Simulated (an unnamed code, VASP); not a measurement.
## AlGa2Sb3: VASP beside the unnamed code

File INCAR:

```
SYSTEM = AlGa2Sb3
ALGO = Normal
EDIFF = 1E-7
ENCUT = 520
GGA = PE
ISIF = 2
ISMEAR = 0
LASPH = .TRUE.
LCHARG = .TRUE.
LELF = .TRUE.
LREAL = .FALSE.
LVHAR = .TRUE.
LWAVE = .FALSE.
NBANDS = 31
NELM = 100
PREC = Accurate
SIGMA = 0.1
```

Contents of KPOINTS:

```
k-points
0
G
  6 6 2
  0 0 0
```

POSCAR

```
AlGa2Sb3
1.0
    3.5594990200      0.0000000000      0.0000000000
    0.0000000000      3.5594990200      0.0000000000
    0.0000000000      0.0000000000     10.7768649100
Al Ga Sb
1 2 3
Direct
    0.5000000000      0.5000000000      0.0000000000
    0.5000000000      0.5000000000      0.3248246900
    0.5000000000      0.5000000000      0.6751753100
    0.0000000000      0.0000000000      0.8390681100
    0.0000000000      0.0000000000      0.1609318900
    0.0000000000      0.0000000000      0.5000000000
```

Input for the unnamed code:

```yaml
crystal:
  lattice:
    - [3.55949902, 0.0, 0.0]
    - [0.0, 3.55949902, 0.0]
    - [0.0, 0.0, 10.77686491]
  atoms:
    - { symbol: Al, position: [0.5, 0.5, 0.0] }
    - { symbol: Ga, position: [0.5, 0.5, 0.32482469] }
    - { symbol: Ga, position: [0.5, 0.5, 0.67517531] }
    - { symbol: Sb, position: [0.0, 0.0, 0.83906811] }
    - { symbol: Sb, position: [0.0, 0.0, 0.16093189] }
    - { symbol: Sb, position: [0.0, 0.0, 0.5] }
basis:
  ecutwfc: 420
kpoints:
  mp_grid: { grid: [6, 6, 2] }
hamiltonian:
  xc: pbe
scf:
  occupations: { method: gaussian, width: 0.1 }
  lower_state_search: "off"
output:
  forces: true
  stress: true
  eigenvalues: true
```

Change from the starting cell: species swapped into the Li3Tl2Cd type (P4/mmm, No. 123).

Alike in both runs: task single point; functional PBE; k mesh 6 × 6 × 2; occupations gaussian, width 0.1 eV; no spin polarisation.

```csv
,VASP,unnamed code
version,VASP 6.6.1,unnamed code
potentials or method,"VASP PAW PBE potentials, release 64 (Al, Ga_d, Sb)","scalar-relativistic, plane waves, PAW"
plane-wave cutoff (eV),520,420
valence electrons in the cell,44,74
```

|  | VASP | unnamed code | unnamed code less VASP |
| --- | --- | --- | --- |
| gap on the k mesh at the Fermi level (eV) | none | none | - |
| pressure (GPa) | 0.9 | 0.9 | +0.01 |
| traceless stress, the component that is largest in VASP (GPa) | 0.13 | 0.13 | -0.001 |
| rms of the force components (eV/Å) | 0.107 | 0.107 | +0.0002 |

Atom by atom the forces differ by 0.001 eV/Å (rms over components). A gap of «none» marks a metal or a gap that the smearing closes. The functional is the same, so the differences come from potentials, cutoffs and numerics. VASP's potentials hold 44 valence electrons a cell and the unnamed code's 74, so a difference there can come from the potentials and not from the codes.

Neither program's run includes spin-orbit coupling.

How long it took:

|  | VASP | unnamed code |
| --- | --- | --- |
| wall time | not given | 11 s |
| run on | 1 core | 1 thread |
| processor | Intel Xeon 6975P-C (Granite Rapids) | Intel Xeon at 2.7 GHz |
| launch command | `mpirun -np 1 vasp_std > vasp.out` | `dft run input.yaml --threads 1 --pin off --max-ram 2560MiB --backend cpu --events-out ev --progress --plain --runs-dir out` |

Each time is that of a single run on a host shared with other jobs, which can slow it. A time includes anything else that the run computed. The unnamed code was a development build. These times show the scale of the cost.
